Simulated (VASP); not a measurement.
# NaH6 (Pm-3m) in VASP: further runs

The runs below take NaH6 through single point, with PBE.

All numbers are computed with VASP 6.6.1; they aren't measurements. Logs are shortened: lines on timing, memory, paths and dates and some standing lists are left out, and cuts for length are marked.

## Step 1: The cell of the first run

It takes space group Pm-3m (No. 221, cubic). Conventional cell: a = 4.034 Å, b = 4.034 Å, c = 4.034 Å, α = 90.00°, β = 90.00°, γ = 90.00°. Within 3.8 Å of Na (site symmetry m-3m) lie 24 H at 2.88 Å. H (site symmetry 4mm) has 1 H at 0.81 Å within 1.1 Å.

The cell was generated, and may not be a known phase.

## Step 2: Single point, PBE

Input file INCAR:

```
SYSTEM = NaH6
PREC     = Accurate       ! precision mode
ENCUT    = 500            ! plane-wave cutoff, eV
EDIFF    = 1E-6           ! SCF threshold, eV
ISMEAR   = 0              ! smearing method
SIGMA    = 0.1            ! smearing width, eV
LREAL    = .FALSE.        ! projectors in reciprocal space
LASPH    = .TRUE.         ! aspherical terms in the spheres
NELM     = 120            ! most SCF steps
ALGO     = Normal         ! electronic algorithm
ISIF     = 2              ! what is computed and relaxed
LWAVE    = .FALSE.        ! write WAVECAR
LCHARG   = .TRUE.         ! write CHGCAR
GGA      = PE             ! functional
LELF     = .TRUE.         ! ELF
LVHAR    = .TRUE.       
NBANDS   = 16             ! bands
GGA_COMPAT= .FALSE.
```

Input file KPOINTS:

```
regular mesh
0
G
  10 10 10
  0 0 0
```

Input file POSCAR:

```
NaH6
1.0
    4.0335219257      0.0000000000      0.0000000000
    0.0000000000      4.0335219257      0.0000000000
    0.0000000000      0.0000000000      4.0335219257
Na H
1 6
Direct
    0.5000000000      0.5000000000      0.5000000000
    0.0000000000      0.0000000000      0.3991693561
    0.0000000000      0.0000000000      0.6008306439
    0.3991693561      0.0000000000      0.0000000000
    0.6008306439      0.0000000000      0.0000000000
    0.0000000000      0.3991693561      0.0000000000
    0.0000000000      0.6008306439      0.0000000000
```

Potentials or basis: VASP PAW PBE potentials, release 64 (Na_pv, H).

The run is started by

```bash
$ cat potpaw_PBE.64/Na_pv/POTCAR potpaw_PBE.64/H/POTCAR > POTCAR
$ mpirun -np 1 vasp_std > vasp.out
```

OUTCAR:

```text
SYSTEM = NaH6
   PREC = Accurate
   ENCUT = 500
   EDIFF = 1E-6
   ISMEAR = 0
   LREAL = .FALSE.
   LASPH = .TRUE.
   NELM = 120
   ISIF = 2
   GGA = PE

 ion  position               nearest neighbor table
   1  0.500  0.500  0.500-
   2  0.000  0.000  0.399-   3 0.81
   3  0.000  0.000  0.601-   2 0.81
   4  0.399  0.000  0.000-   5 0.81
   5  0.601  0.000  0.000-   4 0.81
   6  0.000  0.399  0.000-   7 0.81
   7  0.000  0.601  0.000-   6 0.81

  LATTYP: Found a simple cubic cell.
 ALAT       =     4.0335219257

  Lattice vectors:

 A1 = (   4.0335219257,   0.0000000000,   0.0000000000)
 A2 = (   0.0000000000,   4.0335219257,   0.0000000000)
 A3 = (   0.0000000000,   0.0000000000,   4.0335219257)

Analysis of symmetry for initial positions (statically):
=====================================================================
 Subroutine PRICEL returns:
 Original cell was already a primitive cell.

 Routine SETGRP: Setting up the symmetry group for a
 simple cubic supercell.

 Subroutine GETGRP returns: Found 48 space group operations
 (whereof 48 operations were pure point group operations)
 out of a pool of 48 trial point group operations.

The static configuration has the point symmetry O_h .

Analysis of symmetry for dynamics (positions and initial velocities):
=====================================================================
 Subroutine PRICEL returns:
 Original cell was already a primitive cell.

 Routine SETGRP: Setting up the symmetry group for a
 simple cubic supercell.

 Subroutine GETGRP returns: Found 48 space group operations
 (whereof 48 operations were pure point group operations)
 out of a pool of 48 trial point group operations.

The dynamic configuration has the point symmetry O_h .

 Subroutine INISYM returns: Found 48 space group operations
 (whereof 48 operations are pure point group operations),
 and found     1 'primitive' translations

----------------------------------------------------------------------------------------

                                     Primitive cell

  volume of cell :      65.6226

  direct lattice vectors                    reciprocal lattice vectors
     4.033521926  0.000000000  0.000000000     0.247922292  0.000000000  0.000000000
     0.000000000  4.033521926  0.000000000     0.000000000  0.247922292  0.000000000
     0.000000000  0.000000000  4.033521926     0.000000000  0.000000000  0.247922292

  length of vectors
[... 100 lines left out ...]
   POTIM  = 0.5000    time-step for ionic-motion
   TEBEG  =    0.0;   TEEND  =   0.0 temperature during run
   PSTRESS=    0.0 pullay stress
   NELECT =      13.0000    total number of electrons
   NUPDOWN=      -1.0000    fix difference up-down
   EMIN   =  10.00;   EMAX   =-10.00  energy-range for DOS
   EFERMI =   0.00;   METHOD = LEGACY
   ISMEAR =     0;   SIGMA  =   0.10  broadening in eV -4-tet -1-fermi 0-gaus
   EFERMI_NEDOS =   21; number of points for ismear=-14 and -15
   IALGO  =     38    algorithm
   IMIX   =      4    mixing-type and parameters
     AMIX     =   0.40;   BMIX     =  1.00
     AMIX_MAG =   1.60;   BMIX_MAG =  1.00
  volume/ion in A,a.u.               =       9.37        63.26
  Fermi-wavevector in a.u.,A,eV,Ry     =   0.954344  1.803448 12.391807  0.910772
  Thomas-Fermi vector in A             =   2.083082
   LORBIT       =      0    0 simple, 1 ext, 2 COOP (PROOUT), +10 PAW based schemes
   GGA     = PE    functional components
   LHFCALC =     F    Hartree Fock is set to
   AEXX    =    0.0000 exact exchange contribution
   IVDW    =     0    specifies the selected vdW correction
   LEPSILON=     F    determine dielectric tensor
   LRPA    =     F    only Hartree local field effects (RPA)
 non-spin polarized calculation
 Gauss-broadening in eV      SIGMA  =   0.10
  energy-cutoff  :      500.00
  volume of cell :       65.62
 maximum number of plane-waves:      1743
 NGX is ok and might be reduce to    30
   NGX = 15   NGY = 15   NGZ = 15

 number of electron      12.9999966 magnetization

 Free energy of the ion-electron system (eV)
  ---------------------------------------------------
  ext. energy  EPLUGINS =         0.00000000
  ---------------------------------------------------
  free energy    TOTEN  =       -20.16715279 eV

  energy without entropy =      -20.15731362  energy(sigma->0) =      -20.16223320

 E-fermi :   1.9367     XC(G=0):  -7.3189

 val. band max:        1.8999031105   @ k =   0.4000   0.3000   0.1000
 cond. band min:       1.9538202397   @ k =   0.4000   0.3000   0.0000
 fundamental gap:      0.0539171292
 Fermi energy:         1.9367249052

 k-point     1 :       0.0000    0.0000    0.0000
  band No.  band energies     occupation
      1     -25.0119      2.00000
      2     -25.0119      2.00000
      3     -25.0119      2.00000
      4      -9.5036      2.00000
      5      -5.7766      2.00000
      6      -5.7766      2.00000
[... 433 lines left out ...]
      3     -25.0120      2.00000
      4      -8.8518      2.00000
      5      -6.6049      2.00000
      6      -5.8483      2.00000
[... 8 lines left out ...]
     15      10.5867      0.00000
     16      12.2729      0.00000

 [... further k-points ...]

------------------------ aborting loop because EDIFF is reached ----------------------------------------

  FORCE on cell =-STRESS in cart. coord.  units (eV):
  Direction    XX          YY          ZZ          XY          YZ          ZX
  --------------------------------------------------------------------------------------
  -------------------------------------------------------------------------------------
  Total       -0.1004569     -0.1004569     -0.1004569      0.0000000      0.0000000      0.0000000
  in kB       -2.4526584     -2.4526584     -2.4526584      0.0000000      0.0000000      0.0000000
  external PRESSURE =      -2.4526584 kB  Pullay stress =       0.0000000 kB

 VOLUME and BASIS-vectors are now :
 -----------------------------------------------------------------------------
  energy-cutoff  :      500.00
  volume of cell :       65.62
      direct lattice vectors                 reciprocal lattice vectors
     4.033521926  0.000000000  0.000000000     0.247922292  0.000000000  0.000000000
     0.000000000  4.033521926  0.000000000     0.000000000  0.247922292  0.000000000
     0.000000000  0.000000000  4.033521926     0.000000000  0.000000000  0.247922292

 POSITION                                       TOTAL-FORCE (eV/Angst)
 -----------------------------------------------------------------------------------
      2.01676      2.01676      2.01676        -0.000000      0.000000      0.000000
      0.00000      0.00000      1.61006        -0.000000      0.000000     -0.005745
      0.00000      0.00000      2.42346        -0.000000      0.000000      0.005745
      1.61006      0.00000      0.00000        -0.005745      0.000000     -0.000000
      2.42346      0.00000      0.00000         0.005745      0.000000      0.000000
      0.00000      1.61006      0.00000        -0.000000     -0.005745     -0.000000
      0.00000      2.42346      0.00000        -0.000000      0.005745     -0.000000
 -----------------------------------------------------------------------------------
    total drift:                                0.000000      0.000000      0.000000

  FREE ENERGIE OF THE ION-ELECTRON SYSTEM (eV)
  ---------------------------------------------------
  free  energy   TOTEN  =       -20.1671527884 eV

  energy  without entropy=      -20.1573136165  energy(sigma->0) =      -20.16223320
```

OSZICAR:

```text
N       E                     dE             d eps       ncg     rms          rms(c)
DAV:   1     0.528657366796E+02    0.52866E+02   -0.58068E+03  1792   0.680E+02
DAV:   2    -0.178780117372E+02   -0.70744E+02   -0.67619E+02  2072   0.204E+02
DAV:   3    -0.216208088583E+02   -0.37428E+01   -0.37305E+01  2272   0.442E+01
DAV:   4    -0.216560573838E+02   -0.35249E-01   -0.35245E-01  2056   0.482E+00
DAV:   5    -0.216565167673E+02   -0.45938E-03   -0.45938E-03  2280   0.540E-01    0.661E+00
DAV:   6    -0.205675568567E+02    0.10890E+01   -0.59437E-01  2168   0.315E+00    0.344E+00
DAV:   7    -0.201653250393E+02    0.40223E+00   -0.78704E-01  2264   0.328E+00    0.391E-01
DAV:   8    -0.201670172742E+02   -0.16922E-02   -0.21181E-02  1864   0.117E+00    0.152E-01
DAV:   9    -0.201671898803E+02   -0.17261E-03   -0.96808E-04  2240   0.164E-01    0.390E-02
DAV:  10    -0.201671513172E+02    0.38563E-04   -0.88747E-05  2256   0.868E-02    0.149E-02
DAV:  11    -0.201671534531E+02   -0.21360E-05   -0.88246E-06  2080   0.166E-02    0.800E-03
DAV:  12    -0.201671527884E+02    0.66477E-06   -0.18058E-06  2136   0.746E-03
   1 F= -.20167153E+02 E0= -.20162233E+02  d E =-.983917E-02
```

stdout:

```text
POSCAR found type information on POSCAR NaH
 POSCAR found :  2 types and       7 ions
 scaLAPACK will be used
 LDA part: xc-table for (Slater+PW92), standard interpolation
 POSCAR, INCAR and KPOINTS ok, starting setup
 FFT: planning ... GRIDC
 FFT: planning ... GRID_SOFT
 FFT: planning ... GRID
 WAVECAR not read
 entering main loop
```

Run time: 49 s. Hardware: 1 thread of Intel Xeon 8481C, shared host; peak memory 0.19 GiB.

What came out:

- Free energy: -20.1672 eV
- Pressure: -0.2 GPa
- Largest force: 0.006 eV/Å
- Band gap on the k mesh: zero (an odd number of electrons rules out a gap without spin polarisation)

Forces in eV/Å, atoms in the order of the input:
```
Na   0.000  0.000  0.000
H    0.000  0.000 -0.006
H    0.000  0.000  0.006
H   -0.006  0.000  0.000
H    0.006  0.000  0.000
H    0.000 -0.006  0.000
H    0.000  0.006  0.000
```

Levels at points of the mesh, in eV from the Fermi level:
```
           k point  band 4  band 5  band 6  band 7  band 8  band 9
(0.00, 0.00, 0.00)  -11.44   -7.71   -7.71    1.64    1.64    1.64
(0.50, 0.00, 0.00)  -10.38   -9.25   -7.60    0.88    2.72    2.72
(0.50, 0.50, 0.00)   -9.20   -8.99   -8.99   -0.39    0.68    3.37
(0.50, 0.50, 0.50)   -8.82   -8.82   -8.82   -2.07    1.01    1.01
```

Caveat: an odd number of electrons without spin polarisation forces a metal; a magnetic or distorted state may lie lower.

## Step 3: Single point, PBE

This run uses another cell than the first one, of 8.05 Å³/atom.

Input file INCAR:

```
SYSTEM = NaH6
PREC = Accurate
ENCUT = 500
EDIFF = 1E-6
ISMEAR = 0
SIGMA = 0.1
LREAL = .False.
LASPH = .True.
NELM = 120
ALGO = Normal
ISIF = 2
LWAVE = .False.
LCHARG = .False.
GGA = PE
NBANDS = 16
GGA_COMPAT = .False.
```

Input file KPOINTS:

```
Automatic mesh
0
Gamma
  4 4 4
  0 0 0
```

Input file POSCAR:

```
NaH6
1.0
    3.8343243328      0.0000000000      0.0000000000
    0.0000000000      3.8343243328      0.0000000000
    0.0000000000      0.0000000000      3.8343243328
Na H
1 6
Direct
    0.5000000000      0.5000000000      0.5000000000
    0.0000000000      0.0000000000      0.3903593600
    0.0000000000      0.0000000000      0.6096406400
    0.3903593600      0.0000000000      0.0000000000
    0.6096406400      0.0000000000      0.0000000000
    0.0000000000      0.3903593600      0.0000000000
    0.0000000000      0.6096406400      0.0000000000
```

Potentials or basis: VASP PAW PBE potentials, release 64 (Na_pv, H).

The run is started by

```bash
$ cat potpaw_PBE.64/Na_pv/POTCAR potpaw_PBE.64/H/POTCAR > POTCAR
$ mpirun -np 1 vasp_std > vasp.out
```

Wall time 6.4 s (1 thread of Intel Xeon (Emerald Rapids), shared host); peak memory 0.15 GiB.

The run converged. Its results:

```
Free energy            : -20.2376 eV
Pressure               : -0.2 GPa
Largest force          : 0.011 eV/Å
Band gap on the k mesh : zero (an odd number of electrons rules out a gap without spin polarisation)
```

Forces in eV/Å, atoms in the order of the input:
```
Na   0.000  0.000  0.000
H    0.000  0.000 -0.011
H    0.000  0.000  0.011
H   -0.011  0.000  0.000
H    0.011  0.000  0.000
H    0.000 -0.011  0.000
H    0.000  0.011  0.000
```

Levels at points of the mesh, in eV from the Fermi level:
```tsv
k point	band 3	band 4	band 5	band 6	band 7	band 8	band 9	band 10
(0.00, 0.00, 0.00)	-27.26	-12.21	-7.45	-7.45	1.47	1.47	1.47	2.92
(0.50, 0.00, 0.00)	-27.26	-10.93	-9.50	-7.28	1.41	2.57	2.57	3.59
(0.50, 0.50, 0.00)	-27.26	-9.49	-9.13	-9.13	-0.47	0.64	3.76	3.92
(0.50, 0.50, 0.50)	-27.28	-8.90	-8.90	-8.90	-2.84	0.98	0.98	0.98
```

Caveat: the k points lie up to 0.41 Å⁻¹ apart, too coarse for converged energies and pressures of a metal; an odd number of electrons without spin polarisation forces a metal; a magnetic or distorted state may lie lower.

The gap in the log of VASP goes by the Fermi energy; the results here count the filled bands.